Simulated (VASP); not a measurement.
# LiPr3N2 (P-3m1) in VASP: further runs

LiPr3N2 is run at these levels: PBE; tasks: single point.

All numbers are computed with VASP 6.6.1; they aren't measurements. Logs are shortened: lines on timing, memory, paths and dates and some standing lists are left out, and cuts for length are marked.

## Step 1: The cell of the first run

The structure is trigonal, space group P-3m1 (No. 164). The conventional cell has a = 3.685 Å, b = 3.685 Å, c = 12.324 Å, α = 90.00°, β = 90.00°, γ = 120.00°. Li (site symmetry -3m) has 6 Li at 3.69 Å and 6 Pr at 3.92 Å within 4.8 Å. Pr (site symmetry 3m) has 3 N at 2.47 Å within 3.3 Å. Within 3.7 Å of Pr (site symmetry -3m) lie 6 N at 2.67 Å and 12 Pr at 3.57 to 3.69 Å. Within 3.3 Å of N (site symmetry 3m) lie 6 Pr at 2.47 to 2.67 Å.

## Step 2: Single point, PBE (24.15 Å³/atom)

Contents of INCAR:

```
PREC = Accurate
ENCUT = 750
EDIFF = 1E-6
ISMEAR = 0
SIGMA = 0.1
LREAL = F
LASPH = T
NELM = 200
ALGO = Normal
ISIF = 2
LWAVE = F
LCHARG = F
GGA = PE
NBANDS = 32
GGA_COMPAT = F
LMAXMIX = 6
```

Contents of KPOINTS:

```
regular mesh
0
Gamma
  12 12 4
```

Contents of POSCAR:

```
LiPr3N2
1.0
    3.6850331679      0.0000000000      0.0000000000
   -1.8425165839      3.1913323372      0.0000000000
    0.0000000000      0.0000000000     12.3235348835
Li Pr N
1 3 2
Direct
    0.0000000000      0.0000000000      0.0000000000
    0.3333333333      0.6666666667      0.2669053193
    0.6666666667      0.3333333333      0.7330946807
    0.0000000000      0.0000000000      0.5000000000
    0.3333333333      0.6666666667      0.6310203998
    0.6666666667      0.3333333333      0.3689796002
```

Potentials or basis: VASP PAW PBE potentials, release 64 (Li_sv, Pr_3, N), 4f in core.

On the command line:

```bash
$ cat potpaw_PBE.64/Li_sv/POTCAR potpaw_PBE.64/Pr_3/POTCAR potpaw_PBE.64/N/POTCAR > POTCAR
$ mpirun -np 1 vasp_std > vasp.out
```

OUTCAR:

```text
PREC = Accurate
   ENCUT = 750
   EDIFF = 1E-6
   ISMEAR = 0
   LREAL = F
   LASPH = T
   NELM = 200
   ISIF = 2
   GGA = PE

 ion  position               nearest neighbor table
   1  0.000  0.000  0.000-
   2  0.333  0.667  0.267-   6 2.47   6 2.47   6 2.47   4 3.57   4 3.57   4 3.57
   3  0.667  0.333  0.733-   5 2.47   5 2.47   5 2.47   4 3.57   4 3.57   4 3.57
   4  0.000  0.000  0.500-   5 2.67   6 2.67   5 2.67   6 2.67   6 2.67   5 2.67   2 3.57   3 3.57
                             2 3.57   3 3.57   2 3.57   3 3.57
   5  0.333  0.667  0.631-   3 2.47   3 2.47   3 2.47   4 2.67   4 2.67   4 2.67
   6  0.667  0.333  0.369-   2 2.47   2 2.47   2 2.47   4 2.67   4 2.67   4 2.67

  LATTYP: Found a hexagonal cell.
 ALAT       =     3.6850331679
 C/A-ratio  =     3.3442127444

  Lattice vectors:

 A1 = (   3.6850331679,   0.0000000000,   0.0000000000)
 A2 = (  -1.8425165839,   3.1913323372,   0.0000000000)
 A3 = (   0.0000000000,   0.0000000000,  12.3235348835)

Analysis of symmetry for initial positions (statically):
=====================================================================
 Subroutine PRICEL returns:
 Original cell was already a primitive cell.

 Routine SETGRP: Setting up the symmetry group for a
 hexagonal supercell.

 Subroutine GETGRP returns: Found 12 space group operations
 (whereof 12 operations were pure point group operations)
 out of a pool of 24 trial point group operations.

The static configuration has the point symmetry D_3d.

Analysis of symmetry for dynamics (positions and initial velocities):
=====================================================================
 Subroutine PRICEL returns:
 Original cell was already a primitive cell.

 Routine SETGRP: Setting up the symmetry group for a
 hexagonal supercell.

 Subroutine GETGRP returns: Found 12 space group operations
 (whereof 12 operations were pure point group operations)
 out of a pool of 24 trial point group operations.

The dynamic configuration has the point symmetry D_3d.

 Subroutine INISYM returns: Found 12 space group operations
 (whereof 12 operations are pure point group operations),
 and found     1 'primitive' translations

----------------------------------------------------------------------------------------

                                     Primitive cell

  volume of cell :     144.9268

  direct lattice vectors                    reciprocal lattice vectors
[... 98 lines left out ...]
   NSW    =      0    number of steps for IOM
   IBRION =     -1    ionic relax: 0-MD 1-quasi-New 2-CG
   NFREE  =      0    steps in history (QN), initial steepest desc. (CG)
   ISIF   =      2    stress and relaxation
   ISYM   =      2    0-nonsym 1-usesym 2-fastsym
   POTIM  = 0.5000    time-step for ionic-motion
   TEBEG  =    0.0;   TEEND  =   0.0 temperature during run
   PSTRESS=    0.0 pullay stress
   NELECT =      46.0000    total number of electrons
   NUPDOWN=      -1.0000    fix difference up-down
   EMIN   =  10.00;   EMAX   =-10.00  energy-range for DOS
   EFERMI =   0.00;   METHOD = LEGACY
   ISMEAR =     0;   SIGMA  =   0.10  broadening in eV -4-tet -1-fermi 0-gaus
   EFERMI_NEDOS =   21; number of points for ismear=-14 and -15
   IALGO  =     38    algorithm
   IMIX   =      4    mixing-type and parameters
     AMIX     =   0.40;   BMIX     =  1.00
     AMIX_MAG =   1.60;   BMIX_MAG =  1.00
  volume/ion in A,a.u.               =      24.15       163.00
  Fermi-wavevector in a.u.,A,eV,Ry     =   1.116721  2.110296 16.967348  1.247065
  Thomas-Fermi vector in A             =   2.253337
   LORBIT       =      0    0 simple, 1 ext, 2 COOP (PROOUT), +10 PAW based schemes
   GGA     = PE    functional components
   LHFCALC =     F    Hartree Fock is set to
   AEXX    =    0.0000 exact exchange contribution
   IVDW    =     0    specifies the selected vdW correction
   LEPSILON=     F    determine dielectric tensor
   LRPA    =     F    only Hartree local field effects (RPA)
 non-spin polarized calculation
 Gauss-broadening in eV      SIGMA  =   0.10
  energy-cutoff  :      750.00
  volume of cell :      144.93
 maximum number of plane-waves:      6782
 NGX is ok and might be reduce to    36
   NGX = 17   NGY = 17   NGZ = 55

 number of electron      45.9999998 magnetization

 Free energy of the ion-electron system (eV)
  ---------------------------------------------------
  ext. energy  EPLUGINS =         0.00000000
  ---------------------------------------------------
  free energy    TOTEN  =       -37.72018892 eV

  energy without entropy =      -37.69811702  energy(sigma->0) =      -37.70915297

 E-fermi :   3.2942     XC(G=0):  -9.2072

 val. band max:        3.2926674378   @ k =  -0.0833   0.2500   0.2500
 cond. band min:       3.2998210363   @ k =   0.3333  -0.0000   0.2500
 fundamental gap:      0.0071535985
 Fermi energy:         3.2942047399

 k-point     1 :       0.0000    0.0000    0.0000
  band No.  band energies     occupation
      1     -43.6639      2.00000
      2     -33.2163      2.00000
      3     -33.2057      2.00000
      4     -32.6100      2.00000
      5     -16.0144      2.00000
      6     -15.5351      2.00000
[... 829 lines left out ...]
     31       6.4328      0.00000
     32       6.5228      0.00000

 [... further k-points ...]

------------------------ aborting loop because EDIFF is reached ----------------------------------------

  FORCE on cell =-STRESS in cart. coord.  units (eV):
  Direction    XX          YY          ZZ          XY          YZ          ZX
  --------------------------------------------------------------------------------------
  -------------------------------------------------------------------------------------
  Total       -0.9911630     -0.9911630     -0.9622022     -0.0000000      0.0000000      0.0000000
  in kB      -10.9573847    -10.9573847    -10.6372213     -0.0000000      0.0000000      0.0000000
  external PRESSURE =     -10.8506636 kB  Pullay stress =       0.0000000 kB

 VOLUME and BASIS-vectors are now :
 -----------------------------------------------------------------------------
  energy-cutoff  :      750.00
  volume of cell :      144.93
      direct lattice vectors                 reciprocal lattice vectors
     3.685033168  0.000000000  0.000000000     0.271367978  0.156674375  0.000000000
    -1.842516584  3.191332337  0.000000000     0.000000000  0.313348750  0.000000000
     0.000000000  0.000000000 12.323534884     0.000000000  0.000000000  0.081145549

 POSITION                                       TOTAL-FORCE (eV/Angst)
 -----------------------------------------------------------------------------------
      0.00000      0.00000      0.00000        -0.000000      0.000000     -0.000000
     -0.00000      2.12755      3.28922         0.000000      0.000000      0.005643
      1.84252      1.06378      9.03432        -0.000000      0.000000     -0.005643
      0.00000      0.00000      6.16177        -0.000000      0.000000     -0.000000
     -0.00000      2.12755      7.77640        -0.000000      0.000000      0.010370
      1.84252      1.06378      4.54713         0.000000      0.000000     -0.010370
 -----------------------------------------------------------------------------------
    total drift:                                0.000000     -0.000000      0.000000

  FREE ENERGIE OF THE ION-ELECTRON SYSTEM (eV)
  ---------------------------------------------------
  free  energy   TOTEN  =       -37.7201889233 eV

  energy  without entropy=      -37.6981170213  energy(sigma->0) =      -37.70915297
```

OSZICAR:

```text
N       E                     dE             d eps       ncg     rms          rms(c)
DAV:   1     0.444223353648E+03    0.44422E+03   -0.25568E+04  4416   0.175E+03
DAV:   2    -0.386383711350E+01   -0.44809E+03   -0.42411E+03  5152   0.389E+02
DAV:   3    -0.439525421928E+02   -0.40089E+02   -0.39381E+02  6864   0.107E+02
DAV:   4    -0.460539210410E+02   -0.21014E+01   -0.20782E+01  7080   0.242E+01
DAV:   5    -0.461362448186E+02   -0.82324E-01   -0.82280E-01  6560   0.389E+00    0.165E+01
DAV:   6    -0.389743900743E+02    0.71619E+01   -0.64281E+01  7048   0.358E+01    0.969E+00
DAV:   7    -0.377710675483E+02    0.12033E+01   -0.10608E+01  5880   0.143E+01    0.476E+00
DAV:   8    -0.377467686801E+02    0.24299E-01   -0.12600E+00  5608   0.529E+00    0.148E+00
DAV:   9    -0.377191574364E+02    0.27611E-01   -0.16904E-01  7936   0.194E+00    0.550E-01
DAV:  10    -0.377196886657E+02   -0.53123E-03   -0.10328E-02  6168   0.541E-01    0.314E-01
DAV:  11    -0.377201675955E+02   -0.47893E-03   -0.14164E-03  5840   0.252E-01    0.370E-02
DAV:  12    -0.377201894619E+02   -0.21866E-04   -0.11493E-04  6984   0.511E-02    0.170E-02
DAV:  13    -0.377201889233E+02    0.53864E-06   -0.97700E-06  5536   0.210E-02
   1 F= -.37720189E+02 E0= -.37709153E+02  d E =-.220719E-01
```

stdout:

```text
POSCAR found type information on POSCAR LiPrN
 POSCAR found :  3 types and       6 ions
 scaLAPACK will be used
 LDA part: xc-table for (Slater+PW92), standard interpolation
 POSCAR, INCAR and KPOINTS ok, starting setup
 FFT: planning ... GRIDC
 FFT: planning ... GRID_SOFT
 FFT: planning ... GRID
 WAVECAR not read
 entering main loop
```

Wall time 5.6 min (1 thread of AMD EPYC 9R45 (Zen 5), shared host); peak memory 0.67 GiB.

What came out:

```
Free energy            : -37.7202 eV
Pressure               : -1.1 GPa
Largest force          : 0.010 eV/Å
Band gap on the k mesh : zero (bands 23 and 24 overlap by 0.69 eV)
```

Forces on the atoms (eV/Å):
```
Li   0.000  0.000  0.000
Pr   0.000  0.000  0.006
Pr   0.000  0.000 -0.006
Pr   0.000  0.000  0.000
N    0.000  0.000  0.010
N    0.000  0.000 -0.010
```

Levels at points of the mesh, in eV from the Fermi level:
| k point | band 21 | band 22 | band 23 | band 24 | band 25 | band 26 |
| --- | --- | --- | --- | --- | --- | --- |
| (0.00, 0.00, 0.00) | -2.85 | -2.37 | -0.83 | 0.65 | 1.37 | 1.37 |
| (0.50, 0.00, 0.00) | -2.38 | -1.30 | 0.14 | 0.19 | 0.66 | 1.01 |
| (0.00, 0.00, 0.50) | -2.85 | -2.21 | -1.15 | 1.06 | 1.37 | 1.37 |
| (0.50, 0.00, 0.50) | -2.37 | -1.28 | 0.10 | 0.15 | 0.66 | 1.01 |

Caveat: spin-orbit coupling is left out, which moves the levels of the heavy elements; the 4f electrons are frozen in the core, so they carry no moment and show no levels; the run has no spin polarisation. With open d or f shells a metallic result of PBE can be an artefact of self-interaction; +U or a hybrid may open a gap.

## Step 3: Single point, PBE (24.86 Å³/atom)

This run uses another cell than the first one, of 24.86 Å³/atom.

Contents of INCAR:

```
SYSTEM = LiPr3N2
  PREC = Accurate
  ENCUT = 750
  EDIFF = 1E-6
  ISMEAR = 0
  SIGMA = 0.1
  LREAL = .False.
  LASPH = .True.
  NELM = 200
  ALGO = Normal
  ISIF = 2
  LWAVE = .False.
  LCHARG = .False.
  GGA = PE
  NBANDS = 32
  GGA_COMPAT = .False.
  LMAXMIX = 6
```

Contents of KPOINTS:

```
Automatic mesh
0
Gamma
  12 12 4
  0 0 0
```

Contents of POSCAR:

```
LiPr3N2
1.0
    3.7045158660      0.0000000000      0.0000000000
   -1.8522579330      3.2082048487      0.0000000000
    0.0000000000      0.0000000000     12.5494248824
Li Pr N
1 3 2
Direct
    0.0000000000      0.0000000000      0.0000000000
    0.3333333333      0.6666666667      0.2712722732
    0.6666666667      0.3333333333      0.7287277268
    0.0000000000      0.0000000000      0.5000000000
    0.3333333333      0.6666666667      0.6291081083
    0.6666666667      0.3333333333      0.3708918917
```

Potentials or basis: VASP PAW PBE potentials, release 64 (Li_sv, Pr_3, N), 4f in core.

On the command line:

```bash
$ cat potpaw_PBE.64/Li_sv/POTCAR potpaw_PBE.64/Pr_3/POTCAR potpaw_PBE.64/N/POTCAR > POTCAR
$ mpirun -np 1 vasp_std > vasp.out
```

OUTCAR:

```text
SYSTEM = LiPr3N2
   PREC = Accurate
   ENCUT = 750
   EDIFF = 1E-6
   ISMEAR = 0
   LREAL = .False.
   LASPH = .True.
   NELM = 200
   ISIF = 2
   GGA = PE

 ion  position               nearest neighbor table
   1  0.000  0.000  0.000-
   2  0.333  0.667  0.271-   6 2.48   6 2.48   6 2.48   4 3.58   4 3.58   4 3.58
   3  0.667  0.333  0.729-   5 2.48   5 2.48   5 2.48   4 3.58   4 3.58   4 3.58
   4  0.000  0.000  0.500-   5 2.68   6 2.68   6 2.68   5 2.68   6 2.68   5 2.68   2 3.58   3 3.58
                             2 3.58   3 3.58   3 3.58   2 3.58
   5  0.333  0.667  0.629-   3 2.48   3 2.48   3 2.48   4 2.68   4 2.68   4 2.68
   6  0.667  0.333  0.371-   2 2.48   2 2.48   2 2.48   4 2.68   4 2.68   4 2.68

  LATTYP: Found a hexagonal cell.
 ALAT       =     3.7045158660
 C/A-ratio  =     3.3876018720

  Lattice vectors:

 A1 = (   3.7045158660,   0.0000000000,   0.0000000000)
 A2 = (  -1.8522579330,   3.2082048487,   0.0000000000)
 A3 = (   0.0000000000,   0.0000000000,  12.5494248824)

Analysis of symmetry for initial positions (statically):
=====================================================================
 Subroutine PRICEL returns:
 Original cell was already a primitive cell.

[... 186 lines left out ...]
  band No.  band energies     occupation
      1     -43.9337      2.00000
      2     -33.4033      2.00000
      3     -33.3931      2.00000
      4     -32.8037      2.00000
      5     -16.1675      2.00000
      6     -15.7057      2.00000
[... 829 lines left out ...]
     31       6.2009      0.00000
     32       6.3019      0.00000

 [... further k-points ...]

------------------------ aborting loop because EDIFF is reached ----------------------------------------

  FORCE on cell =-STRESS in cart. coord.  units (eV):
  Direction    XX          YY          ZZ          XY          YZ          ZX
  --------------------------------------------------------------------------------------
  -------------------------------------------------------------------------------------
  Total       -1.8197918     -1.8197918     -1.7958702      0.0000000      0.0000000      0.0000000
  in kB      -19.5485663    -19.5485663    -19.2915953      0.0000000      0.0000000      0.0000000
  external PRESSURE =     -19.4629093 kB  Pullay stress =       0.0000000 kB

 VOLUME and BASIS-vectors are now :
 -----------------------------------------------------------------------------
  energy-cutoff  :      750.00
  volume of cell :      149.15
      direct lattice vectors                 reciprocal lattice vectors
     3.704515866  0.000000000  0.000000000     0.269940806  0.155850397  0.000000000
    -1.852257933  3.208204849  0.000000000     0.000000000  0.311700794  0.000000000
     0.000000000  0.000000000 12.549424882     0.000000000  0.000000000  0.079684927

 POSITION                                       TOTAL-FORCE (eV/Angst)
 -----------------------------------------------------------------------------------
      0.00000      0.00000      0.00000        -0.000000      0.000000      0.000000
     -0.00000      2.13880      3.40431         0.000000     -0.000000      0.005495
      1.85226      1.06940      9.14511        -0.000000      0.000000     -0.005495
      0.00000      0.00000      6.27471        -0.000000      0.000000      0.000000
     -0.00000      2.13880      7.89494        -0.000000      0.000000      0.009693
      1.85226      1.06940      4.65448         0.000000     -0.000000     -0.009693
 -----------------------------------------------------------------------------------
    total drift:                                0.000000      0.000000     -0.000000

  FREE ENERGIE OF THE ION-ELECTRON SYSTEM (eV)
  ---------------------------------------------------
  free  energy   TOTEN  =       -37.6820163769 eV

  energy  without entropy=      -37.6597615342  energy(sigma->0) =      -37.67088896
```

Wall time 6.2 min (1 thread of AMD EPYC 9R45 (Zen 5), shared host); peak memory 0.68 GiB.

Results:

* Free energy: -37.6820 eV
* Pressure: -1.9 GPa
* Largest force: 0.010 eV/Å
* Band gap on the k mesh: zero (bands 23 and 24 overlap by 0.72 eV)

Forces on the atoms (eV/Å):
```
Li   0.000  0.000  0.000
Pr   0.000  0.000  0.005
Pr   0.000  0.000 -0.005
Pr   0.000  0.000  0.000
N    0.000  0.000  0.010
N    0.000  0.000 -0.010
```

Caveat: spin-orbit coupling is left out, which moves the levels of the heavy elements; the 4f electrons are frozen in the core, so they carry no moment and show no levels; the run has no spin polarisation. Spin polarisation is off, so any magnetic state and its effect on volume and gap are missing.
